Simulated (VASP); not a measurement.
# Te2Pt in VASP: further runs

Te2Pt is run at these levels: PBE+D3(BJ); tasks: single point.

All numbers are computed with VASP 6.6.1; they aren't measurements. Logs are shortened: lines on timing, memory, paths and dates and some standing lists are left out, and cuts for length are marked.

**1. The cell of the first run**

The cell holds a slab with vacuum, 3 atoms: a = 3.973 Å, b = 3.973 Å, c = 32.000 Å, α = 90.00°, β = 90.00°, γ = 120.00°.

**2. Single point, PBE+D3(BJ)**

Input file INCAR:

```
SYSTEM = Te2Pt
PREC = Accurate ; ENCUT = 400
EDIFF = 1E-6 ; ISMEAR = 0
SIGMA = 0.02 ; LREAL = .FALSE.
LASPH = .TRUE. ; NELM = 120
ALGO = Normal ; ISIF = 2
LWAVE = .FALSE. ; LCHARG = .TRUE.
LDIPOL = .TRUE. ; IDIPOL = 3
DIPOL = 0.5 0.5 0.500 ; GGA = PE
IVDW = 12 ; LELF = .TRUE.
LVHAR = .TRUE. ; LVACPOTAV = .TRUE.
NBANDS = 18 ; GGA_COMPAT = .FALSE.
NELMDL = -8
```

Input file KPOINTS:

```
regular mesh
0
G
  9 9 1
  0 0 0
```

Input file POSCAR:

```
Te2Pt
1.0
    3.9730000000      0.0000000000      0.0000000000
   -1.9865000000      3.4407189292      0.0000000000
    0.0000000000      0.0000000000     32.0000000000
Pt Te
1 2
Direct
    0.0000000000      0.0000000000      0.5000000000
    0.3333333333      0.6666666667      0.5474375000
    0.6666666667      0.3333333333      0.4525625000
```

Potentials or basis: VASP PAW PBE potentials, release 64 (Pt, Te).

Run with:

```bash
> cat potpaw_PBE.64/Pt/POTCAR potpaw_PBE.64/Te/POTCAR > POTCAR
> mpirun -np 1 vasp_std > vasp.out
```

OUTCAR:

```text
SYSTEM = Te2Pt
   PREC = Accurate
   ENCUT = 400
   EDIFF = 1E-6
   ISMEAR = 0
   LREAL = .FALSE.
   LASPH = .TRUE.
   NELM = 120
   ISIF = 2
   GGA = PE
   IVDW = 12
   NELMDL = -8
 IVDW          = 12

 ion  position               nearest neighbor table
   1  0.000  0.000  0.500-   2 2.75   3 2.75   2 2.75   3 2.75   3 2.75   2 2.75
   2  0.333  0.667  0.547-   1 2.75   1 2.75   1 2.75
   3  0.667  0.333  0.453-   1 2.75   1 2.75   1 2.75

  LATTYP: Found a hexagonal cell.
 ALAT       =     3.9730000000
 C/A-ratio  =     8.0543669771

  Lattice vectors:

 A1 = (   3.9730000000,   0.0000000000,   0.0000000000)
 A2 = (  -1.9865000000,   3.4407189292,   0.0000000000)
 A3 = (   0.0000000000,   0.0000000000,  32.0000000000)

Analysis of symmetry for initial positions (statically):
=====================================================================
 Subroutine PRICEL returns:
 Original cell was already a primitive cell.

 Routine SETGRP: Setting up the symmetry group for a
 hexagonal supercell.

 Subroutine GETGRP returns: Found 12 space group operations
 (whereof 12 operations were pure point group operations)
 out of a pool of 24 trial point group operations.

The static configuration has the point symmetry D_3d.

Analysis of symmetry for dynamics (positions and initial velocities):
=====================================================================
 Subroutine PRICEL returns:
 Original cell was already a primitive cell.

 Routine SETGRP: Setting up the symmetry group for a
 hexagonal supercell.

 Subroutine GETGRP returns: Found 12 space group operations
 (whereof 12 operations were pure point group operations)
 out of a pool of 24 trial point group operations.

The dynamic configuration has the point symmetry D_3d.

 Subroutine INISYM returns: Found 12 space group operations
 (whereof 12 operations are pure point group operations),
 and found     1 'primitive' translations

----------------------------------------------------------------------------------------

                                     Primitive cell

  volume of cell :     437.4392

  direct lattice vectors                    reciprocal lattice vectors
     3.973000000  0.000000000  0.000000000     0.251698968  0.145318467  0.000000000
    -1.986500000  3.440718929  0.000000000     0.000000000  0.290636934  0.000000000
     0.000000000  0.000000000 32.000000000     0.000000000  0.000000000  0.031250000

  length of vectors
     3.973000000  3.973000000 32.000000000     0.290636934  0.290636934  0.031250000

  position of ions in fractional coordinates (direct lattice)
[... 78 lines left out ...]
   PSTRESS=    0.0 pullay stress
   NELECT =      22.0000    total number of electrons
   NUPDOWN=      -1.0000    fix difference up-down
   EMIN   =  10.00;   EMAX   =-10.00  energy-range for DOS
   EFERMI =   0.00;   METHOD = LEGACY
   ISMEAR =     0;   SIGMA  =   0.02  broadening in eV -4-tet -1-fermi 0-gaus
   EFERMI_NEDOS =   21; number of points for ismear=-14 and -15
   IALGO  =     38    algorithm
   IMIX   =      4    mixing-type and parameters
     AMIX     =   0.40;   BMIX     =  1.00
     AMIX_MAG =   1.60;   BMIX_MAG =  1.00
  volume/ion in A,a.u.               =     145.81       984.00
  Fermi-wavevector in a.u.,A,eV,Ry     =   0.604287  1.141937  4.968339  0.365163
  Thomas-Fermi vector in A             =   1.657584
   LORBIT       =      0    0 simple, 1 ext, 2 COOP (PROOUT), +10 PAW based schemes
   GGA     = PE    functional components
   LHFCALC =     F    Hartree Fock is set to
   AEXX    =    0.0000 exact exchange contribution
   IVDW    =    12    specifies the selected vdW correction
   LEPSILON=     F    determine dielectric tensor
   LRPA    =     F    only Hartree local field effects (RPA)
 non-spin polarized calculation
 Gauss-broadening in eV      SIGMA  =   0.02
  energy-cutoff  :      400.00
  volume of cell :      437.44
 maximum number of plane-waves:      8037
 NGX is ok and might be reduce to    28
   NGX = 13   NGY = 13   NGZ =105

 dipolmoment           0.000000      0.000000      0.000000 electrons x Angstroem

 number of electron      21.9999998 magnetization

 dipolmoment           0.000000      0.000000     -0.000000 electrons x Angstroem

 Free energy of the ion-electron system (eV)
  ---------------------------------------------------
  ext. energy  EPLUGINS =         0.00000000
  ---------------------------------------------------
  free energy    TOTEN  =       -13.37042961 eV

  energy without entropy =      -13.37042961  energy(sigma->0) =      -13.37042961

 E-fermi :  -2.2440     XC(G=0):  -2.2755

 val. band max:       -2.3437517368   @ k =   0.0000   0.0000   0.0000
 cond. band min:      -1.9995034979   @ k =   0.2222   0.2222   0.0000
 fundamental gap:      0.3442482388
 Fermi energy:        -2.2440156329

 k-point     1 :       0.0000    0.0000    0.0000
  band No.  band energies     occupation
      1     -14.9979      2.00000
      2     -13.5074      2.00000
      3      -7.5340      2.00000
      4      -7.0913      2.00000
      5      -7.0913      2.00000
      6      -5.6181      2.00000
[... 229 lines left out ...]
      5      -7.1824      2.00000
      6      -6.0409      2.00000
[... 10 lines left out ...]
     17       4.5074      0.00000
     18       5.1677      0.00000

------------------------ aborting loop because EDIFF is reached ----------------------------------------

 vacuum level on the upper side and lower side of the slab       (xc-potential included)        -0.135        -0.135

 Edisp (eV)   -1.01724

 E8    (eV) :    -0.4966

  FORCE on cell =-STRESS in cart. coord.  units (eV):
  Direction    XX          YY          ZZ          XY          YZ          ZX
  --------------------------------------------------------------------------------------
  -------------------------------------------------------------------------------------
  Total      -2.23587    -2.23587    -3.30469    -0.00000     0.00000    -0.00000
  in kB      -8.18914    -8.18914   -12.10384    -0.00000     0.00000    -0.00000
  external pressure =       -9.49 kB  Pullay stress =        0.00 kB

 VOLUME and BASIS-vectors are now :
 -----------------------------------------------------------------------------
  energy-cutoff  :      400.00
  volume of cell :      437.44
      direct lattice vectors                 reciprocal lattice vectors
     3.973000000  0.000000000  0.000000000     0.251698968  0.145318467  0.000000000
    -1.986500000  3.440718929  0.000000000     0.000000000  0.290636934  0.000000000
     0.000000000  0.000000000 32.000000000     0.000000000  0.000000000  0.031250000

 POSITION                                       TOTAL-FORCE (eV/Angst)
 -----------------------------------------------------------------------------------
      0.00000      0.00000     16.00000        -0.000000      0.000000      0.000000
     -0.00000      2.29381     17.51800        -0.000000      0.000000     -1.081702
      1.98650      1.14691     14.48200         0.000000     -0.000000      1.081702
 -----------------------------------------------------------------------------------
    total drift:                               -0.000000      0.000000     -0.000000

  FREE ENERGIE OF THE ION-ELECTRON SYSTEM (eV)
  ---------------------------------------------------
  free  energy   TOTEN  =       -14.3876745306 eV

  energy  without entropy=      -14.3876745306  energy(sigma->0) =      -14.38767453

 vacuum level on the upper side and lower side of the slab         2.152         2.152
```

OSZICAR:

```text
N       E                     dE             d eps       ncg     rms          rms(c)
DAV:   1     0.149383058486E+03    0.14938E+03   -0.55897E+03   432   0.676E+02
DAV:   2     0.469416192343E+01   -0.14469E+03   -0.13577E+03   734   0.128E+02
DAV:   3    -0.135620554059E+02   -0.18256E+02   -0.18088E+02   562   0.566E+01
[... 17 lines left out ...]
DAV:  21    -0.133704167158E+02   -0.22295E-04   -0.85953E-07   418   0.519E-03    0.223E-03
DAV:  22    -0.133704243718E+02   -0.76560E-05   -0.26938E-07   446   0.283E-03    0.166E-03
DAV:  23    -0.133704278141E+02   -0.34423E-05   -0.10029E-07   444   0.198E-03    0.723E-04
DAV:  24    -0.133704292270E+02   -0.14129E-05   -0.26055E-08   440   0.683E-04    0.521E-04
DAV:  25    -0.133704296119E+02   -0.38486E-06   -0.34320E-09   454   0.368E-04
   1 F= -.14387675E+02 E0= -.14387675E+02  d E =-.441433E-14
```

Wall time 2.2 min (1 thread of Intel Xeon 8481C, shared host); peak memory 0.45 GiB.

What came out:

- Free energy: -14.3877 eV
- Largest force: 1.082 eV/Å
- Band gap on the k mesh: 0.34 eV (least direct gap 0.96 eV)
- Dispersion energy per atom: -0.339 eV
- Ionisation potential of the upper face: 4.50 eV

Forces on the atoms (eV/Å):
```
Pt   0.000  0.000  0.000
Te   0.000  0.000 -1.082
Te   0.000  0.000  1.082
```

Levels at points of the mesh, in eV from the valence-band top:
| k point | band 7 | band 8 | band 9 | band 10 | band 11 | band 12 | band 13 | band 14 | band 15 | band 16 |
| --- | --- | --- | --- | --- | --- | --- | --- | --- | --- | --- |
| (0.00, 0.00, 0.00) | -3.27 | -2.28 | -1.13 | 0.00 | 0.00 | 2.04 | 2.04 | 3.48 | 4.06 | 4.42 |

Caveat: spin-orbit coupling is left out, which moves the levels of the heavy elements.

**3. Single point, PBE+D3(BJ)**

This run uses another cell than the first one.

Input file INCAR:

```
PREC = Accurate ; ENCUT = 400
EDIFF = 1E-6 ; ISMEAR = 0
SIGMA = 0.02 ; LREAL = False
LASPH = True ; NELM = 120
ALGO = Normal ; ISIF = 2
LWAVE = False ; LCHARG = False
LDIPOL = True ; IDIPOL = 3
DIPOL = 0.5 0.5 0.500 ; GGA = PE
IVDW = 12 ; NBANDS = 18
GGA_COMPAT = False ; NELMDL = -8
```

Input file KPOINTS:

```
regular mesh
0
Gamma
  9 9 1
```

Input file POSCAR:

```
Te2Pt
1.0
    3.7350000000      0.0000000000      0.0000000000
   -1.8675000000      3.2346048831      0.0000000000
    0.0000000000      0.0000000000     32.0000000000
Pt Te
1 2
Direct
    0.0000000000      0.0000000000      0.5000000000
    0.3333333333      0.6666666667      0.5462968750
    0.6666666667      0.3333333333      0.4537031250
```

Potentials or basis: VASP PAW PBE potentials, release 64 (Pt, Te).

Run with:

```bash
> cat potpaw_PBE.64/Pt/POTCAR potpaw_PBE.64/Te/POTCAR > POTCAR
> mpirun -np 1 vasp_std > vasp.out
```

Run time: 2.4 min. Hardware: 1 thread of Intel Xeon (Emerald Rapids), shared host; peak memory 0.36 GiB.

The run converged. Its results:

```yaml
Free_energy: -14.1983 eV
Largest_force: 0.861 eV/Å
Band_gap_on_the_k_mesh: zero (bands 11 and 12 overlap by 0.05 eV)
Dispersion_energy_per_atom: -0.387 eV
```

Forces in eV/Å, atoms in the order of the input:
```
Pt   0.000  0.000  0.000
Te   0.000  0.000  0.861
Te   0.000  0.000 -0.861
```

Levels at points of the mesh, in eV from the Fermi level:
| k point | band 7 | band 8 | band 9 | band 10 | band 11 | band 12 | band 13 | band 14 | band 15 | band 16 |
| --- | --- | --- | --- | --- | --- | --- | --- | --- | --- | --- |
| (0.00, 0.00, 0.00) | -4.25 | -2.92 | -1.75 | 0.06 | 0.06 | 2.48 | 2.48 | 3.34 | 3.66 | 4.18 |

Caveat: spin-orbit coupling is left out, which moves the levels of the heavy elements.

**4. Single point, PBE+D3(BJ)**

This run uses another cell than the first one.

Input file INCAR:

```
SYSTEM = Te2Pt
ALGO = Normal
DIPOL = 0.5 0.5 0.500
EDIFF = 1E-6
ENCUT = 400
GGA = PE
GGA_COMPAT = .FALSE.
IDIPOL = 3
ISIF = 2
ISMEAR = 0
IVDW = 12
LASPH = .TRUE.
LCHARG = .FALSE.
LDIPOL = .TRUE.
LREAL = .FALSE.
LWAVE = .FALSE.
NBANDS = 18
NELM = 120
NELMDL = -8
PREC = Accurate
SIGMA = 0.02
```

Input file KPOINTS:

```
k-points
0
G
  9 9 1
  0 0 0
```

Input file POSCAR:

```
Te2Pt
1.0
    4.2120000000      0.0000000000      0.0000000000
   -2.1060000000      3.6476990007      0.0000000000
    0.0000000000      0.0000000000     32.0000000000
Pt Te
1 2
Direct
    0.0000000000      0.0000000000      0.5000000000
    0.3333333333      0.6666666667      0.5405781250
    0.6666666667      0.3333333333      0.4594218750
```

Run with:

```bash
> cat potpaw_PBE.64/Pt/POTCAR potpaw_PBE.64/Te/POTCAR > POTCAR
> mpirun -np 1 vasp_std > vasp.out
```

Wall time 2.2 min (1 thread of Intel Xeon 8481C, shared host); peak memory 0.43 GiB.

It converged, with:

- Free energy: -14.2643 eV
- Largest force: 0.094 eV/Å
- Band gap on the k mesh: 0.57 eV (least direct gap 0.58 eV)
- Dispersion energy per atom: -0.311 eV

Forces on the atoms (eV/Å):
```
Pt   0.000  0.000  0.000
Te   0.000  0.000 -0.094
Te   0.000  0.000  0.094
```

Levels at points of the mesh, in eV from the valence-band top:
| k point | band 9 | band 10 | band 11 | band 12 | band 13 | band 14 |
| --- | --- | --- | --- | --- | --- | --- |
| (0.00, 0.00, 0.00) | -0.48 | -0.32 | -0.32 | 1.94 | 1.94 | 3.54 |

Caveat: spin-orbit coupling is left out, which moves the levels of the heavy elements.

**5. Summary**

```csv
cell,gap on the mesh (eV),largest force (eV/Å)
"a = 3.973, b = 3.973, c = 32.000 Å, angles 90.0, 90.0, 120.0°, 3 atoms, atomic positions A",0.34,1.08
"a = 3.735, b = 3.735, c = 32.000 Å, angles 90.0, 90.0, 120.0°, 3 atoms, atomic positions B",none,0.86
"a = 4.212, b = 4.212, c = 32.000 Å, angles 90.0, 90.0, 120.0°, 3 atoms, atomic positions C",0.57,0.09
```

Alike in all rows: task single point; level PBE+D3(BJ); potentials or basis VASP PAW PBE potentials, release 64 (Pt, Te); no spin polarisation; k mesh 9 × 9 × 1; cutoff (eV) 400; smearing gaussian 0.02 eV.

Caveats: spin-orbit coupling is left out, which moves the levels of the heavy elements.

Absolute energies hang on the potentials; compare differences alone.

The gap in the log of VASP goes by the Fermi energy; the results here count the filled bands.